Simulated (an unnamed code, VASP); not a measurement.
# Nb in VASP and in the unnamed code

```
CELL_PARAMETERS angstrom
2.82263 0.00000 0.00000
-1.41132 2.44447 0.00000
0.00000 0.00000 10.64425
ATOMIC_POSITIONS crystal
Nb 0.33333 0.66667 0.37921
Nb 0.66667 0.33333 0.87921
Nb 0.66667 0.33333 0.62079
Nb 0.33333 0.66667 0.12079
```

Alike in both runs: functional PBEsol; k mesh 9 × 9 × 2; occupations gaussian, width 0.1 eV; no spin polarisation.

The unnamed code relaxed the structure, and its values are those at the end. VASP's run is a single point on that final structure, the one shown.

```csv
,VASP,unnamed code
version,VASP 6.6.1,unnamed code
potentials or method,"VASP PAW PBE potentials, release 64 (Nb_sv)","scalar-relativistic, plane waves, PAW"
plane-wave cutoff (eV),520,420
valence electrons in the cell,52,52
```

```tsv
	VASP	unnamed code	unnamed code less VASP
gap on the k mesh at the Fermi level (eV)	none	none	-
pressure (GPa)	-0.3	0.0	+0.22
rms of the force components (eV/Å)	0.003	0.001	-0.0025
```

VASP's potentials were made for PBE, not for PBEsol. A gap of «none» marks a metal or a gap that the smearing closes.
